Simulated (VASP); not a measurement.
# PtS2 in VASP: single point with PBE+D3(BJ)

Aim: the single point of PtS2 with PBE+D3(BJ).

Everything below comes from runs of VASP 6.6.1. Logs are shortened: lines on timing, memory, paths and dates and some standing lists are left out, and cuts for length are marked.

### Step 1. The cell of the first run

The cell holds a slab with vacuum, 6 atoms: a = 3.541 Å, b = 3.541 Å, c = 22.468 Å, α = 90.00°, β = 90.00°, γ = 120.00°.

### Step 2. Single point, PBE+D3(BJ) (layers slid over each other)

The input, INCAR:

```
SYSTEM = PtS2
PREC     = Accurate       ! precision mode
ENCUT    = 400            ! plane-wave cutoff, eV
EDIFF    = 1E-6           ! SCF threshold, eV
ISMEAR   = 0              ! smearing method
SIGMA    = 0.05           ! smearing width, eV
LREAL    = .False.        ! projectors in reciprocal space
LASPH    = .True.         ! aspherical terms in the spheres
NELM     = 120            ! most SCF steps
ALGO     = Normal         ! electronic algorithm
ISIF     = 2              ! what is computed and relaxed
LWAVE    = .False.        ! write WAVECAR
LCHARG   = .False.        ! write CHGCAR
LDIPOL   = .True.       
IDIPOL   = 3            
DIPOL    = 0.5 0.5 0.388
GGA      = PE             ! functional
IVDW     = 12             ! dispersion correction
NBANDS   = 31             ! bands
GGA_COMPAT= .False.      
NELMDL   = -8
```

The input, KPOINTS:

```
Automatic mesh
0
Gamma
  9 9 1
  0 0 0
```

The input, POSCAR:

```
PtS2
1.0
    3.5412334610      0.0000000000      0.0000000000
   -1.7706167305      3.0667981380      0.0000000000
    0.0000000000      0.0000000000     22.4677893888
Pt S
2 4
Direct
    0.0000000000      0.0000000000      0.2555635202
    1.6666666667      0.3333333333      0.5201153455
    0.3333333333      0.6666666667      0.3108403134
    0.6666666667      0.3333333333      0.2002867270
    1.3333333333     -0.3333333333      0.5753921387
    1.0000000000      0.0000000000      0.4648385524
```

Potentials or basis: VASP PAW PBE potentials, release 64 (Pt, S).

Launch:

```
> cat potpaw_PBE.64/Pt/POTCAR potpaw_PBE.64/S/POTCAR > POTCAR
> mpirun -np 1 vasp_std > vasp.out
```

OUTCAR:

```text
SYSTEM = PtS2
   PREC = Accurate
   ENCUT = 400
   EDIFF = 1E-6
   ISMEAR = 0
   LREAL = .False.
   LASPH = .True.
   NELM = 120
   ISIF = 2
   GGA = PE
   IVDW = 12
   NELMDL = -8
 IVDW          = 12

 ion  position               nearest neighbor table
   1  0.000  0.000  0.256-   3 2.39   4 2.39   4 2.39   3 2.39   4 2.39   3 2.39
   2  0.667  0.333  0.520-   6 2.39   6 2.39   6 2.39   5 2.39   5 2.39   5 2.39
   3  0.333  0.667  0.311-   1 2.39   1 2.39   1 2.39
   4  0.667  0.333  0.200-   1 2.39   1 2.39   1 2.39
   5  0.333  0.667  0.575-   2 2.39   2 2.39   2 2.39
   6  0.000  0.000  0.465-   2 2.39   2 2.39   2 2.39

  LATTYP: Found a hexagonal cell.
 ALAT       =     3.5412334610
 C/A-ratio  =     6.3446224702

  Lattice vectors:

 A1 = (   3.5412334610,   0.0000000000,   0.0000000000)
 A2 = (  -1.7706167305,   3.0667981380,   0.0000000000)
 A3 = (   0.0000000000,   0.0000000000,  22.4677893888)

Analysis of symmetry for initial positions (statically):
=====================================================================
 Subroutine PRICEL returns:
 Original cell was already a primitive cell.

 Routine SETGRP: Setting up the symmetry group for a
 hexagonal supercell.

 Subroutine GETGRP returns: Found  6 space group operations
 (whereof  6 operations were pure point group operations)
 out of a pool of 24 trial point group operations.

The static configuration has the point symmetry C_3v.

Analysis of symmetry for dynamics (positions and initial velocities):
=====================================================================
 Subroutine PRICEL returns:
 Original cell was already a primitive cell.

 Routine SETGRP: Setting up the symmetry group for a
 hexagonal supercell.

 Subroutine GETGRP returns: Found  6 space group operations
 (whereof  6 operations were pure point group operations)
 out of a pool of 24 trial point group operations.

The dynamic configuration has the point symmetry C_3v.

 Subroutine INISYM returns: Found  6 space group operations
 (whereof  6 operations are pure point group operations),
 and found     1 'primitive' translations

----------------------------------------------------------------------------------------

                                     Primitive cell

  volume of cell :     244.0058

  direct lattice vectors                    reciprocal lattice vectors
     3.541233461  0.000000000  0.000000000     0.282387482  0.163036489  0.000000000
    -1.770616731  3.066798138  0.000000000     0.000000000  0.326072977  0.000000000
     0.000000000  0.000000000 22.467789389     0.000000000  0.000000000  0.044508162

  length of vectors
     3.541233461  3.541233461 22.467789389     0.326072977  0.326072977  0.044508162

  position of ions in fractional coordinates (direct lattice)
     0.000000000  0.000000000  0.255563520
     0.666666667  0.333333333  0.520115346
     0.333333333  0.666666667  0.310840313
     0.666666667  0.333333333  0.200286727
     0.333333333  0.666666667  0.575392139
     0.000000000  0.000000000  0.464838552

  ion indices of the primitive-cell ions
   primitive index   ion index
                 1           1
                 2           2
                 3           3
                 4           4
                 5           5
                 6           6

----------------------------------------------------------------------------------------

 KPOINTS: Automatic mesh

Automatic generation of k-mesh.
 Grid dimensions read from file:
 generate k-points for:    9    9    1

 Generating k-lattice:

  Cartesian coordinates                     Fractional coordinates (reciprocal lattice)
     0.031376387  0.018115165  0.000000000     0.111111111  0.000000000  0.000000000
     0.000000000  0.036230331  0.000000000     0.000000000  0.111111111  0.000000000
     0.000000000  0.000000000  0.044508162     0.000000000  0.000000000  1.000000000

  Length of vectors
     0.036230331  0.036230331  0.044508162

  Shift w.r.t. Gamma in fractional coordinates (k-lattice)
     0.000000000  0.000000000  0.000000000

 Subroutine IBZKPT returns following result:
 ===========================================

 Found     12 irreducible k-points:

 Following reciprocal coordinates:
            Coordinates               Weight
  0.000000  0.000000  0.000000      1.000000
  0.111111 -0.000000  0.000000      6.000000
  0.222222  0.000000  0.000000      6.000000
  0.333333 -0.000000  0.000000      6.000000
  0.444444  0.000000  0.000000      6.000000
  0.111111  0.111111  0.000000      6.000000
  0.222222  0.111111  0.000000     12.000000
  0.333333  0.111111  0.000000     12.000000
  0.444444  0.111111  0.000000      6.000000
  0.222222  0.222222  0.000000      6.000000
  0.333333  0.222222  0.000000     12.000000
  0.333333  0.333333  0.000000      2.000000
   k-points           NKPTS =     12   k-points in BZ     NKDIM =     12   number of bands    NBANDS=     31
   number of dos      NEDOS =    301   number of ions     NIONS =      6
   total plane-waves  NPLWV =  86400
   dimension x,y,z NGX =    24 NGY =   24 NGZ =  150
   dimension x,y,z NGXF=    48 NGYF=   48 NGZF=  300
   ions per type =               2   4
   NGX,Y,Z   is equivalent  to a cutoff of  11.27, 11.27, 11.10 a.u.
   NGXF,Y,Z  is equivalent  to a cutoff of  22.53, 22.53, 22.20 a.u.
 SYSTEM =  PtS2
   PREC   = accura    normal or accurate (medium, high low for compatibility)
   ISTART =      0    job   : 0-new  1-cont  2-samecut
   ICHARG =      2    charge: 1-file 2-atom 10-const
   ISPIN  =      1    spin polarized calculation?
   LNONCOLLINEAR =      F non collinear calculations
   LSORBIT =      F    spin-orbit coupling
   LASPH  =      T    aspherical Exc in radial PAW
   ENCUT  =  400.0 eV  29.40 Ry    5.42 a.u.   5.77  5.77 36.64*2*pi/ulx,y,z
   NELM   =    120;   NELMIN=  2; NELMDL= -8     # of ELM steps
   EDIFF  = 0.1E-05   stopping-criterion for ELM
   LREAL  =      F    real-space projection
   EDIFFG = 0.1E-04   stopping-criterion for IOM
   NSW    =      0    number of steps for IOM
   IBRION =     -1    ionic relax: 0-MD 1-quasi-New 2-CG
   NFREE  =      0    steps in history (QN), initial steepest desc. (CG)
   ISIF   =      2    stress and relaxation
   ISYM   =      2    0-nonsym 1-usesym 2-fastsym
   POTIM  = 0.5000    time-step for ionic-motion
   TEBEG  =    0.0;   TEEND  =   0.0 temperature during run
   PSTRESS=    0.0 pullay stress
   NELECT =      44.0000    total number of electrons
   NUPDOWN=      -1.0000    fix difference up-down
   EMIN   =  10.00;   EMAX   =-10.00  energy-range for DOS
   EFERMI =   0.00;   METHOD = LEGACY
   ISMEAR =     0;   SIGMA  =   0.05  broadening in eV -4-tet -1-fermi 0-gaus
   EFERMI_NEDOS =   21; number of points for ismear=-14 and -15
   IALGO  =     38    algorithm
   IMIX   =      4    mixing-type and parameters
     AMIX     =   0.40;   BMIX     =  1.00
     AMIX_MAG =   1.60;   BMIX_MAG =  1.00
  volume/ion in A,a.u.               =      40.67       274.44
  Fermi-wavevector in a.u.,A,eV,Ry     =   0.924895  1.747798 11.638838  0.855430
  Thomas-Fermi vector in A             =   2.050690
   LORBIT       =      0    0 simple, 1 ext, 2 COOP (PROOUT), +10 PAW based schemes
   GGA     = PE    functional components
   LHFCALC =     F    Hartree Fock is set to
   AEXX    =    0.0000 exact exchange contribution
   IVDW    =    12    specifies the selected vdW correction
   LEPSILON=     F    determine dielectric tensor
   LRPA    =     F    only Hartree local field effects (RPA)
 non-spin polarized calculation
 Gauss-broadening in eV      SIGMA  =   0.05
  energy-cutoff  :      400.00
  volume of cell :      244.01
 maximum number of plane-waves:      4458
 NGX is ok and might be reduce to    24
   NGX = 11   NGY = 11   NGZ = 73

 dipolmoment           0.000000      0.000000     -0.000000 electrons x Angstroem

 number of electron      43.9999985 magnetization

 dipolmoment           0.000000      0.000000      0.001988 electrons x Angstroem

 Free energy of the ion-electron system (eV)
  ---------------------------------------------------
  ext. energy  EPLUGINS =         0.00000000
  ---------------------------------------------------
  free energy    TOTEN  =       -30.90575409 eV

  energy without entropy =      -30.90575409  energy(sigma->0) =      -30.90575409

 E-fermi :  -0.4088     XC(G=0):  -5.4606

 val. band max:       -0.6351564907   @ k =   0.1111   0.1111   0.0000
 cond. band min:       0.8686804871   @ k =   0.2222   0.0000   0.0000
 fundamental gap:      1.5038369777
 Fermi energy:        -0.4088003733

 k-point     1 :       0.0000    0.0000    0.0000
  band No.  band energies     occupation
      1     -14.9136      2.00000
      2     -14.8650      2.00000
      3     -12.7373      2.00000
      4     -12.6426      2.00000
      5      -6.4036      2.00000
      6      -6.4036      2.00000
[... 23 lines left out ...]
     30       5.3171      0.00000
     31       5.5724      0.00000

 k-point     2 :       0.1111   -0.0000    0.0000
  band No.  band energies     occupation
      1     -14.7592      2.00000
      2     -14.7107      2.00000
      3     -12.7651      2.00000
      4     -12.6784      2.00000
      5      -6.4047      2.00000
      6      -6.3624      2.00000
[... 23 lines left out ...]
     30       5.9438      0.00000
     31       5.9997      0.00000

 k-point     3 :       0.2222    0.0000    0.0000
  band No.  band energies     occupation
      1     -14.3312      2.00000
      2     -14.2837      2.00000
      3     -12.8369      2.00000
      4     -12.7689      2.00000
      5      -6.3569      2.00000
      6      -6.2688      2.00000
[... 295 lines left out ...]
     30       7.5518      0.00000
     31       7.9396      0.00000

 k-point    12 :       0.3333    0.3333    0.0000
  band No.  band energies     occupation
      1     -12.9845      2.00000
      2     -12.9742      2.00000
      3     -12.9543      2.00000
      4     -12.9432      2.00000
      5      -6.2320      2.00000
      6      -6.2038      2.00000
[... 23 lines left out ...]
     30       7.8847      0.00000
     31       8.0204      0.00000

------------------------ aborting loop because EDIFF is reached ----------------------------------------

 vacuum level on the upper side and lower side of the slab       (xc-potential included)        -0.183        -0.199

 Edisp (eV)   -1.88867

 E8    (eV) :    -0.7829

  FORCE on cell =-STRESS in cart. coord.  units (eV):
  Direction    XX          YY          ZZ          XY          YZ          ZX
  --------------------------------------------------------------------------------------
  -------------------------------------------------------------------------------------
  Total      -0.47343    -0.47343    -0.92592    -0.00000     0.00000     0.00000
  in kB      -3.10861    -3.10861    -6.07975    -0.00000     0.00000     0.00000
  external pressure =       -4.10 kB  Pullay stress =        0.00 kB

 VOLUME and BASIS-vectors are now :
 -----------------------------------------------------------------------------
  energy-cutoff  :      400.00
  volume of cell :      244.01
      direct lattice vectors                 reciprocal lattice vectors
     3.541233461  0.000000000  0.000000000     0.282387482  0.163036489  0.000000000
    -1.770616731  3.066798138  0.000000000     0.000000000  0.326072977  0.000000000
     0.000000000  0.000000000 22.467789389     0.000000000  0.000000000  0.044508162

 POSITION                                       TOTAL-FORCE (eV/Angst)
 -----------------------------------------------------------------------------------
      0.00000      0.00000      5.74195        -0.000000      0.000000      0.069274
      1.77062      1.02227     11.68584         0.000000      0.000000     -0.079914
     -0.00000      2.04453      6.98389         0.000000      0.000000      0.028596
      1.77062      1.02227      4.50000        -0.000000     -0.000000      0.042643
     -0.00000      2.04453     12.92779         0.000000     -0.000000     -0.039471
      0.00000      0.00000     10.44389        -0.000000     -0.000000     -0.021128
 -----------------------------------------------------------------------------------
    total drift:                                0.000000     -0.000000     -0.000062

  FREE ENERGIE OF THE ION-ELECTRON SYSTEM (eV)
  ---------------------------------------------------
  free  energy   TOTEN  =       -32.7944215660 eV

  energy  without entropy=      -32.7944215659  energy(sigma->0) =      -32.79442157

 vacuum level on the upper side and lower side of the slab         5.307         5.288
```

Wall time 98 s (1 thread of Intel Xeon 8481C, shared host); peak memory 0.29 GiB.

What came out:

- Free energy: -32.7944 eV
- Largest force: 0.080 eV/Å
- Band gap on the k mesh: 1.50 eV (least direct gap 1.62 eV)
- Dispersion energy per atom: -0.315 eV

Forces in eV/Å, atoms in the order of the input:
```
Pt   0.000  0.000  0.069
Pt   0.000  0.000 -0.080
S    0.000  0.000  0.029
S    0.000  0.000  0.043
S    0.000  0.000 -0.039
S    0.000  0.000 -0.021
```

Caveat: the cell differs from its parent crystal (layers slid over each other); spin-orbit coupling is left out, which moves the levels of the heavy elements.
